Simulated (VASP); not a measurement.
Wanted: the native input for a VASP 6.6.1 run.

| Quantity | Value |
| --- | --- |
| Task | single point |
| Functional | PBE0 |
| Potentials or basis | VASP PAW PBE potentials, release 64 (N_h) |
| Cutoff | 1000 eV |
| k mesh | 1 × 1 × 1 |
| Occupations | gaussian, width 0.01 eV |
| Spin | no spin polarisation |
| Dipole correction | no |
| Grid for exact exchange (PRECFOCK) | Normal |
| Further INCAR settings | ALGO = Normal; EDIFF = 1e-06; NBANDS = 12 |
| Share of exact exchange | 0.25 |

System: N2, in a box.

```
N
1.0
    12.00000    0.00000    0.00000
     0.00000   12.00000    0.00000
     0.00000    0.00000   12.00000
N
2
Direct
  0.50000 0.50000 0.45425
  0.50000 0.50000 0.54575
```

One way to write it, as run:

POSCAR

```
N
1.0
   12.0000000000      0.0000000000      0.0000000000
    0.0000000000     12.0000000000      0.0000000000
    0.0000000000      0.0000000000     12.0000000000
N
2
Direct
    0.5000000000      0.5000000000      0.4542500000
    0.5000000000      0.5000000000      0.5457500000
```

INCAR.step1

```
ALGO = Normal
EDIFF = 1E-5
ENCUT = 1000
GGA = PE
GGA_COMPAT = False
ISIF = 2
ISMEAR = 0
LASPH = True
LCHARG = False
LREAL = False
LWAVE = True
NBANDS = 12
NELM = 120
NELMDL = -8
PREC = Accurate
SIGMA = 0.01
```

INCAR.step2

```
AEXX = 0.25
ALGO = Normal
EDIFF = 1E-6
ENCUT = 1000
GGA = PE
GGA_COMPAT = False
ISIF = 2
ISMEAR = 0
ISTART = 1
LASPH = True
LCHARG = False
LHFCALC = True
LREAL = False
LWAVE = False
NBANDS = 12
NELM = 120
PREC = Accurate
PRECFOCK = Normal
SIGMA = 0.01
```

KPOINTS

```
k-points
0
Gamma
  1 1 1
```

Potentials or basis: VASP PAW PBE potentials, release 64 (N_h).

Command:

```sh
$ cat potpaw_PBE.64/N_h/POTCAR > POTCAR
$ cp INCAR.step1 INCAR
$ mpirun -np 1 vasp_gam > vasp.out
$ cp INCAR.step2 INCAR
$ mpirun -np 1 vasp_gam > vasp.out
```

Results of the run:

- Largest force: 1.299 eV/Å
- Gap between the frontier levels: 11.57 eV

Caveat: the PAW data sets were made with another functional, which shifts forces and pressure a little.

Run time: 7.1 min on 1 thread of Intel(R) Xeon(R) 6975P-C (Granite Rapids), with other jobs on the host, peak memory 2.6 GiB.
